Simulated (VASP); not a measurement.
Here is a VASP 6.6.1 calculation.

The input INCAR:

```
SYSTEM = NbH
PREC = Accurate
ENCUT = 520
EDIFF = 1E-7
ISMEAR = 0
SIGMA = 0.1
LREAL = .FALSE.
LASPH = .TRUE.
NELM = 60
ALGO = Normal
ISIF = 2
LWAVE = .FALSE.
LCHARG = .TRUE.
GGA = PE
LELF = .TRUE.
LVHAR = .TRUE.
NBANDS = 38
```

Contents of KPOINTS:

```
Automatic mesh
0
G
  2 6 6
  0 0 0
```

File POSCAR:

```
NbH
1.0
    6.9337125002      0.0000000000      0.0000000000
    0.0000000000      3.4557910922      0.0000000000
    0.0000000000      0.0000000000      3.4760033858
Nb H
4 4
Direct
    0.1250331713      0.2500000000      0.2397861286
    0.8749668287      0.7500000000      0.7602138714
    0.3749668287      0.7500000000      0.7397861286
    0.6250331713      0.2500000000      0.2602138714
    0.8778552460      0.2500000000      0.5035280617
    0.1221447540      0.7500000000      0.4964719383
    0.6221447540      0.7500000000      0.0035280617
    0.3778552460      0.2500000000      0.9964719383
```

Potentials or basis: VASP PAW PBE potentials, release 64 (Nb_sv, H).

Launch:

```bash
$ cat potpaw_PBE.64/Nb_sv/POTCAR potpaw_PBE.64/H/POTCAR > POTCAR
$ mpirun -np 1 vasp_std > vasp.out
```

Q: Predict the band gap on the k mesh.

A: Zero (bands 28 and 29 overlap by 0.54 eV).

Q: Estimate the largest force.

A: 0.029 eV/Å.

Forces in eV/Å, atoms in the order of the input:
```
Nb   0.028  0.000 -0.005
Nb  -0.028  0.000  0.005
Nb  -0.028  0.000 -0.005
Nb   0.028  0.000  0.005
H   -0.008  0.000  0.008
H    0.008  0.000 -0.008
H    0.008  0.000  0.008
H   -0.008  0.000 -0.008
```

Caveat: the k points lie up to 0.45 Å⁻¹ apart, too coarse for converged energies and pressures of a metal.

Cost: the PBE single point behind this (8 atoms in its input) needed 73 s of wall time on one MPI rank of AMD EPYC 9R45 (Zen 5). The host was shared with other jobs, which can slow a run.
